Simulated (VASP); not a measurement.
# Fe (Fd-3m) in VASP: electric field gradients with LDA

Aim: the electric field gradients of Fe with LDA.

All numbers are computed with VASP 6.6.1; they aren't measurements. Logs are shortened: lines on timing, memory, paths and dates and some standing lists are left out, and cuts for length are marked.

## Step 1: The cell of the first run

Symmetry: Fd-3m, No. 227, cubic system. The conventional cell has a = 4.872 Å, b = 4.872 Å, c = 4.872 Å, α = 90.00°, β = 90.00°, γ = 90.00°. Within 2.8 Å of Fe (site symmetry -43m) lie 4 Fe at 2.11 Å.

This isn't the form of Fe at room conditions, which is bcc.

## Step 2: Electric field gradients, LDA, collinear spin, ferromagnetic start

Input file INCAR:

```
SYSTEM = Fe
PREC = Accurate
ENCUT = 510
EDIFF = 1E-8
ISMEAR = -1
SIGMA = 0.03
LREAL = .False.
LASPH = .True.
NELM = 200
ALGO = Normal
ISIF = 2
LWAVE = .False.
LCHARG = .False.
ISPIN = 2
MAGMOM = 3 3
LORBIT = 11
LMAXMIX = 4
LEFG = .True.
NBANDS = 27
GGA_COMPAT = .False.
```

Input file KPOINTS:

```
Automatic mesh
0
Gamma
  13 13 13
  0 0 0
```

Input file POSCAR:

```
Fe
1.0
    0.0000000000      2.4361501015      2.4361501015
    2.4361501015      0.0000000000      2.4361501015
    2.4361501015      2.4361501015      0.0000000000
Fe
2
Direct
    0.0000000000      0.0000000000      0.0000000000
    0.2500000000      0.2500000000      0.2500000000
```

Potentials or basis: VASP PAW LDA potentials, release 64 (Fe_sv).

Started as:

```bash
cat potpaw_LDA.64/Fe_sv/POTCAR > POTCAR
mpirun -np 1 vasp_std > vasp.out
```

OUTCAR:

```text
SYSTEM = Fe
   PREC = Accurate
   ENCUT = 510
   EDIFF = 1E-8
   ISMEAR = -1
   LREAL = .False.
   LASPH = .True.
   NELM = 200
   ISIF = 2
   ISPIN = 2
   LORBIT = 11

 ion  position               nearest neighbor table
   1  0.000  0.000  0.000-   2 2.11   2 2.11   2 2.11   2 2.11
   2  0.250  0.250  0.250-   1 2.11   1 2.11   1 2.11   1 2.11

  LATTYP: Found a face centered cubic cell.
 ALAT       =     4.8723002030

  Lattice vectors:

 A1 = (   0.0000000000,   2.4361501015,   2.4361501015)
 A2 = (   2.4361501015,   0.0000000000,   2.4361501015)
 A3 = (   2.4361501015,   2.4361501015,   0.0000000000)

Analysis of symmetry for initial positions (statically):
=====================================================================
 Subroutine PRICEL returns:
 Original cell was already a primitive cell.

 Routine SETGRP: Setting up the symmetry group for a
 face centered cubic supercell.

 Subroutine GETGRP returns: Found 48 space group operations
 (whereof 24 operations were pure point group operations)
 out of a pool of 48 trial point group operations.

The static configuration has the point symmetry T_d .
 The point group associated with its full space group is O_h .

Analysis of symmetry for dynamics (positions and initial velocities):
=====================================================================
 Subroutine PRICEL returns:
 Original cell was already a primitive cell.

 Routine SETGRP: Setting up the symmetry group for a
 face centered cubic supercell.

 Subroutine GETGRP returns: Found 48 space group operations
 (whereof 24 operations were pure point group operations)
 out of a pool of 48 trial point group operations.

The dynamic configuration has the point symmetry T_d .
 The point group associated with its full space group is O_h .

Analysis of structural, dynamic, and magnetic symmetry:
=====================================================================
 Subroutine PRICEL returns:
 Original cell was already a primitive cell.

 Routine SETGRP: Setting up the symmetry group for a
 face centered cubic supercell.

 Subroutine GETGRP returns: Found 48 space group operations
 (whereof 24 operations were pure point group operations)
 out of a pool of 48 trial point group operations.

The overall configuration has the point symmetry T_d .
 The point group associated with its full space group is O_h .

 Subroutine INISYM returns: Found 48 space group operations
 (whereof 24 operations are pure point group operations),
 and found     1 'primitive' translations

----------------------------------------------------------------------------------------

                                     Primitive cell

  volume of cell :      28.9163

  direct lattice vectors                    reciprocal lattice vectors
     0.000000000  2.436150101  2.436150101    -0.205241869  0.205241869  0.205241869
     2.436150101  0.000000000  2.436150101     0.205241869 -0.205241869  0.205241869
     2.436150101  2.436150101  0.000000000     0.205241869  0.205241869 -0.205241869

  length of vectors
     3.445236514  3.445236514  3.445236514     0.355489345  0.355489345  0.355489345

  position of ions in fractional coordinates (direct lattice)
     0.000000000  0.000000000  0.000000000
     0.250000000  0.250000000  0.250000000

  ion indices of the primitive-cell ions
   primitive index   ion index
                 1           1
                 2           2

----------------------------------------------------------------------------------------

 KPOINTS: Automatic mesh

Automatic generation of k-mesh.
 Grid dimensions read from file:
 generate k-points for:   13   13   13

 Generating k-lattice:

  Cartesian coordinates                     Fractional coordinates (reciprocal lattice)
    -0.015787836  0.015787836  0.015787836     0.076923077  0.000000000  0.000000000
[... 62 lines left out ...]
   NSW    =      0    number of steps for IOM
   IBRION =     -1    ionic relax: 0-MD 1-quasi-New 2-CG
   NFREE  =      0    steps in history (QN), initial steepest desc. (CG)
   ISIF   =      2    stress and relaxation
   ISYM   =      2    0-nonsym 1-usesym 2-fastsym
   POTIM  = 0.5000    time-step for ionic-motion
   TEBEG  =    0.0;   TEEND  =   0.0 temperature during run
   PSTRESS=    0.0 pullay stress
   NELECT =      32.0000    total number of electrons
   NUPDOWN=      -1.0000    fix difference up-down
   EMIN   =  10.00;   EMAX   =-10.00  energy-range for DOS
   EFERMI =   0.00;   METHOD = LEGACY
   ISMEAR =    -1;   SIGMA  =   0.03  broadening in eV -4-tet -1-fermi 0-gaus
   EFERMI_NEDOS =   21; number of points for ismear=-14 and -15
   IALGO  =     38    algorithm
   IMIX   =      4    mixing-type and parameters
     AMIX     =   0.40;   BMIX     =  1.00
     AMIX_MAG =   1.60;   BMIX_MAG =  1.00
  volume/ion in A,a.u.               =      14.46        97.57
  Fermi-wavevector in a.u.,A,eV,Ry     =   1.693340  3.199948 39.013341  2.867400
  Thomas-Fermi vector in A             =   2.774763
   LORBIT       =     11    0 simple, 1 ext, 2 COOP (PROOUT), +10 PAW based schemes
   GGA     = CA    functional components
   LHFCALC =     F    Hartree Fock is set to
   AEXX    =    0.0000 exact exchange contribution
   IVDW    =     0    specifies the selected vdW correction
   LEPSILON=     F    determine dielectric tensor
   LRPA    =     F    only Hartree local field effects (RPA)
 spin polarized calculation
  energy-cutoff  :      510.00
  volume of cell :       28.92
 maximum number of plane-waves:       769
 NGX is ok and might be reduce to    28
   NGX = 13   NGY = 13   NGZ = 13

 number of electron      31.9999985 magnetization      -0.0000369

 number of electron      31.9999985 magnetization       0.0000024

 Free energy of the ion-electron system (eV)
  ---------------------------------------------------
  ext. energy  EPLUGINS =         0.00000000
  ---------------------------------------------------
  free energy    TOTEN  =       -16.26506256 eV

  energy without entropy =      -16.25811866  energy(sigma->0) =      -16.26159061

 E-fermi :   8.1253     XC(G=0): -12.3478

 val. band max:        8.1160611370   @ k =   0.3846   0.3846   0.0000
 cond. band min:       8.1284475113   @ k =   0.3846   0.0000   0.0000
 fundamental gap:      0.0123863743
 Fermi energy:         8.1253060055

 spin component 1

 k-point     1 :       0.0000    0.0000    0.0000
  band No.  band energies     occupation
      1     -78.0097      1.00000
      2     -77.5961      1.00000
      3     -44.7272      1.00000
      4     -44.7272      1.00000
      5     -44.7272      1.00000
      6     -44.1177      1.00000
[... 709 lines left out ...]
     26      26.4793      0.00000
     27      28.0901      0.00000

 [... further k-points ...]

 spin component 2

 k-point     1 :       0.0000    0.0000    0.0000
  band No.  band energies     occupation
      1     -78.0097      1.00000
      2     -77.5961      1.00000
      3     -44.7272      1.00000
      4     -44.7272      1.00000
      5     -44.7272      1.00000
      6     -44.1177      1.00000
[... 709 lines left out ...]
     26      26.4793      0.00000
     27      28.0901      0.00000

 [... further k-points ...]

------------------------ aborting loop because EDIFF is reached ----------------------------------------

  FORCE on cell =-STRESS in cart. coord.  units (eV):
  Direction    XX          YY          ZZ          XY          YZ          ZX
  --------------------------------------------------------------------------------------
  -------------------------------------------------------------------------------------
  Total       -2.5103025     -2.5103025     -2.5103025      0.0000000     -0.0000000      0.0000000
  in kB     -139.0895549   -139.0895549   -139.0895549      0.0000000     -0.0000000      0.0000000
  external PRESSURE =    -139.0895549 kB  Pullay stress =       0.0000000 kB

 VOLUME and BASIS-vectors are now :
 -----------------------------------------------------------------------------
  energy-cutoff  :      510.00
  volume of cell :       28.92
      direct lattice vectors                 reciprocal lattice vectors
     0.000000000  2.436150101  2.436150101    -0.205241869  0.205241869  0.205241869
     2.436150101  0.000000000  2.436150101     0.205241869 -0.205241869  0.205241869
     2.436150101  2.436150101  0.000000000     0.205241869  0.205241869 -0.205241869

 POSITION                                       TOTAL-FORCE (eV/Angst)
 -----------------------------------------------------------------------------------
      0.00000      0.00000      0.00000         0.000000      0.000000      0.000000
      1.21808      1.21808      1.21808        -0.000000     -0.000000     -0.000000
 -----------------------------------------------------------------------------------
    total drift:                                0.000000      0.000000      0.000000

  FREE ENERGIE OF THE ION-ELECTRON SYSTEM (eV)
  ---------------------------------------------------
  free  energy   TOTEN  =       -16.2650625595 eV

  energy  without entropy=      -16.2581186587  energy(sigma->0) =      -16.26159061

 Electric field gradients (V/A^2)
---------------------------------------------------------------------
 ion       V_xx      V_yy      V_zz      V_xy      V_xz      V_yz
---------------------------------------------------------------------
   1      -0.000    -0.000    -0.000    -0.008    -0.008    -0.008
   2      -0.000     0.000    -0.000    -0.008    -0.008    -0.008
---------------------------------------------------------------------

 Electric field gradients after diagonalization (V/A^2)
 (convention: |V_zz| > |V_xx| > |V_yy|)
----------------------------------------------------------------------
 ion       V_xx      V_yy      V_zz     asymmetry (V_yy - V_xx)/ V_zz
----------------------------------------------------------------------
   1       0.008     0.008    -0.016       0.000
   2       0.008     0.008    -0.016       0.000
----------------------------------------------------------------------

           NMR quadrupolar parameters

 Cq : quadrupolar parameter    Cq=e*Q*V_zz/h
 eta: asymmetry parameters     (V_yy - V_xx)/ V_zz
 Q  : nuclear electric quadrupole moment in mb (millibarn)
----------------------------------------------------------------------
 ion       Cq(MHz)       eta       Q (mb)
----------------------------------------------------------------------
   1      -0.000       0.000       1.000
   2      -0.000       0.000       1.000
----------------------------------------------------------------------

 total charge

# of ion       s       p       d       tot
------------------------------------------
    1        2.240   6.009   5.654  13.902
    2        2.240   6.009   5.654  13.902
--------------------------------------------------
tot          4.479  12.017  11.307  27.804

 magnetization (x)

# of ion       s       p       d       tot
------------------------------------------
    1       -0.000   0.000  -0.000  -0.000
    2       -0.000   0.000  -0.000  -0.000
--------------------------------------------------
tot         -0.000   0.000  -0.000  -0.000
```

Wall time 1.8 min (1 thread of Intel Xeon Platinum 8375C at 2.90GHz (Ice Lake), shared host); peak memory 0.2 GiB.

What came out:

| Item | Value |
| --- | --- |
| Free energy | -16.2651 eV |
| Pressure | -13.9 GPa |
| Band gap on the k mesh | zero (filled and empty bands overlap) |
| Net moment | 0.00 μB per cell |
| Largest electric field gradient by atom | under 0.05 V/Å² on every atom |
| Valence electrons inside the program's atomic spheres | Fe 13.90 |

Caveat: the cell stands under tension; the moments typed at the start vanished in this run.
